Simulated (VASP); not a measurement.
Wanted: the native input for a VASP 6.6.1 run.

```yaml
Task: relaxation of the atoms
Functional: PBEsol
Potentials_or_basis: VASP PAW PBE potentials, release 64 (Sn_d, Se)
Cutoff: 450 eV
k_mesh: 9 × 9 × 1
Occupations: fermi-dirac, width 0.05 eV
Spin: no spin polarisation
Dipole_correction: no
Further_INCAR_settings: ALGO = Normal; EDIFF = 1e-07; NELMDL = -8; IBRION = 2; EDIFFG = -0.03; NSW = 100
```

The structure of SnSe2 lies in POSCAR:

```
SnSe2
1.0
    3.9535540000      0.0000000000      0.0000000000
   -1.9767770000      3.4238780000      0.0000000000
    0.0000000000      0.0000000000     18.0000000000
Sn Se
1 2
Direct
    0.0000000000      0.0000000000      0.5000000000
    0.3333330000      0.6666670000      0.5881690000
    0.6666670000      0.3333330000      0.4118310000
```

The input as run:

INCAR

```
SYSTEM = SnSe2
ALGO = Normal ; EDIFF = 1E-7
EDIFFG = -0.03 ; ENCUT = 450
GGA = PS ; GGA_COMPAT = .FALSE.
IBRION = 2 ; ISIF = 2
ISMEAR = -1 ; LASPH = .TRUE.
LCHARG = .FALSE. ; LREAL = .FALSE.
LWAVE = .FALSE. ; NELM = 120
NELMDL = -8 ; NELMIN = 4
NSW = 100 ; PREC = Accurate
SIGMA = 0.05
```

KPOINTS

```
k-points
0
G
  9 9 1
  0 0 0
```

Potentials or basis: VASP PAW PBE potentials, release 64 (Sn_d, Se).

Launch:

```sh
$ cat potpaw_PBE.64/Sn_d/POTCAR potpaw_PBE.64/Se/POTCAR > POTCAR
$ mpirun -np 1 vasp_std > vasp.out
```

It gave:

```json
{"Energy gained by relaxing": "6.9 meV/atom", "Ionic steps": "3", "Largest force after relaxing": "0.007 eV/Å", "Band gap on the k mesh": "0.95 eV (least direct gap 1.15 eV)"}
```

Caveat: there is no dipole correction, which matters where the two faces differ; the PAW data sets were made with another functional, which shifts forces and pressure a little; spin-orbit coupling is left out, which moves the levels of the heavy elements.

Wall time 6.4 min on 1 thread of Intel Xeon 8259CL, with other jobs on the host, peak memory 0.32 GiB.
